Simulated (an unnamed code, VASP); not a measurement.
## Two plane-wave programs on Ge

```xyz
6
Lattice="-3.1826 3.1826 2.2037 3.1826 -3.1826 2.2037 3.1826 3.1826 -2.2037" Properties=species:S:1:pos:R:3 pbc="T T T"
Ge    0.0000    0.0000    0.0000
Ge    0.0000    3.1826    1.1019
Ge    3.1826    1.5913    0.5509
Ge    1.5913    3.1826   -0.5509
Ge    1.5913    0.0000    1.6528
Ge    0.0000    1.5913    2.7547
```

Alike in both runs: task relaxation of cell and atoms; functional PBE; k mesh 6 × 6 × 6; occupations gaussian, width 0.1 eV; no spin polarisation.

```csv
,VASP,unnamed code
version,VASP 6.6.1,unnamed code
potentials or method,"VASP PAW PBE potentials, release 64 (Ge_d)","scalar-relativistic, plane waves, PAW"
plane-wave cutoff (eV),600,420
valence electrons in the cell,84,84
```

```tsv
	VASP	unnamed code	unnamed code less VASP
gap on the k mesh at the Fermi level, each at its own relaxed structure (eV)	none	none	-
relaxed volume (Å³/atom)	21.19	21.27	+0.075
relaxed length of the cell vector where the two differ most in proportion (Å)	5.697	5.713	+0.0160
```

A gap of «none» marks a metal or a gap that the smearing closes.

Noted on VASP's run: the volume moved by over 15 %.

Time and hardware:

- unnamed code: 92 s of wall time on 1 thread of an Arm Neoverse V1, started by `dft run input.yaml --threads 1 --pin off --max-ram 2560MiB --backend cpu --events-out ev --progress --plain --runs-dir out`.

Each run was timed once on a host shared with other jobs, which can slow it. The unnamed code's time covers its whole relaxation, of 9 steps. The unnamed code was a development build.
